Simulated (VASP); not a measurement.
Write the native input for VASP 6.6.1 that does the following.

| Quantity | Value |
| --- | --- |
| Task | single point |
| Functional | r2SCAN |
| Potentials or basis | VASP PAW PBE potentials, release 64 (Si, O) |
| Cutoff | 660 eV |
| k mesh | 6 × 6 × 8 |
| Occupations | gaussian, width 0.02 eV |
| Spin | no spin polarisation |
| Dipole correction | no |
| Further INCAR settings | ALGO = Normal; EDIFF = 1e-06; NBANDS = 25 |

Crystal: SiO2.

```
Si O
1.0
     4.18466    0.00000    0.00000
     0.00000    4.18466    0.00000
     0.00000    0.00000    2.66850
Si O
2 4
Direct
  0.00000 0.00000 0.00000
  0.50000 0.50000 0.50000
  0.30610 0.30610 0.00000
  0.69390 0.69390 0.00000
  0.19390 0.80610 0.50000
  0.80610 0.19390 0.50000
```

These files were run (other wordings do the same):

POSCAR

```
SiO2
1.0
    4.1846584640      0.0000000000      0.0000000000
    0.0000000000      4.1846584640      0.0000000000
    0.0000000000      0.0000000000      2.6684976387
Si O
2 4
Direct
    0.0000000000      0.0000000000      0.0000000000
    0.5000000000      0.5000000000      0.5000000000
    0.3060966502      0.3060966502      0.0000000000
    0.6939033498      0.6939033498      0.0000000000
    0.1939033498      0.8060966502      0.5000000000
    0.8060966502      0.1939033498      0.5000000000
```

INCAR.step1

```
ALGO = Normal ; EDIFF = 1E-5
ENCUT = 660 ; GGA = PE
GGA_COMPAT = False ; ISMEAR = 0
LASPH = True ; LCHARG = False
LREAL = False ; LWAVE = True
NBANDS = 25 ; NELM = 120
PREC = Accurate ; SIGMA = 0.02
```

INCAR.step2

```
ALGO = Normal ; EDIFF = 1E-6
ENCUT = 660 ; GGA_COMPAT = False
ISIF = 2 ; ISMEAR = 0
ISTART = 1 ; LASPH = True
LCHARG = False ; LMIXTAU = True
LREAL = False ; LWAVE = False
METAGGA = R2SCAN ; NBANDS = 25
NELM = 120 ; PREC = Accurate
SIGMA = 0.02
```

KPOINTS

```
k-points
0
Gamma
  6 6 8
```

Potentials or basis: VASP PAW PBE potentials, release 64 (Si, O).

Command:

```bash
$ cat potpaw_PBE.64/Si/POTCAR potpaw_PBE.64/O/POTCAR > POTCAR
$ cp INCAR.step1 INCAR
$ mpirun -np 1 vasp_std > vasp.out
$ cp INCAR.step2 INCAR
$ mpirun -np 1 vasp_std > vasp.out
```

Results of the run:

| Item | Value |
| --- | --- |
| Pressure | 0.0 GPa |
| Largest force | 0.020 eV/Å |
| Band gap on the k mesh | 6.52 eV |

Caveat: the PAW data sets were made with another functional, which shifts forces and pressure a little.

Run time: 3.9 min on 1 thread of Intel(R) Xeon(R) Processor (Emerald Rapids), on a shared host, peak memory 0.21 GiB.
